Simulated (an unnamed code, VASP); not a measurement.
**Two plane-wave programs on CsI**

```
Cs I
1.0
     4.77225    0.00000    0.00000
     0.00000    4.77225    0.00000
     0.00000    0.00000    4.77225
Cs I
1 1
Direct
  0.00000 0.00000 0.00000
  0.50000 0.50000 0.50000
```

Alike in both runs: task single point; functional PBEsol; k mesh 6 × 6 × 6; occupations gaussian, width 0.02 eV; no spin polarisation.

|  | VASP | unnamed code |
| --- | --- | --- |
| version | VASP 6.6.1 | unnamed code |
| potentials or method | VASP PAW PBE potentials, release 64 (Cs_sv, I), cutoff 500 eV | scalar-relativistic, plane waves, PAW |
| valence electrons in the cell | 16 | 26 |

|  | VASP | unnamed code | unnamed code less VASP |
| --- | --- | --- | --- |
| gap on the k mesh at the Fermi level (eV) | 3.35 | 3.35 | +0.008 |
| least direct gap on the mesh (eV) | 3.45 | 3.45 | +0.006 |
| pressure (GPa) | -1.4 | -1.4 | -0.02 |

VASP's potentials were made for PBE, not for PBEsol. The functional is the same, so the differences come from potentials, cutoffs and numerics. VASP's potentials hold 16 valence electrons a cell and the unnamed code's 26, so a difference there can come from the potentials and not from the codes.

Spin-orbit coupling is off throughout.

Run times:

- unnamed code: 2.5 s of wall time on 1 thread (processor not recorded), started by `dft run input.yaml --threads 1 --pin off --max-ram 1331MiB --backend cpu --events-out ev --progress --plain --runs-dir out`.

Each run was timed once on a shared host, so it is rough. A run may also have computed things that aren't shown. The unnamed code was a development build.
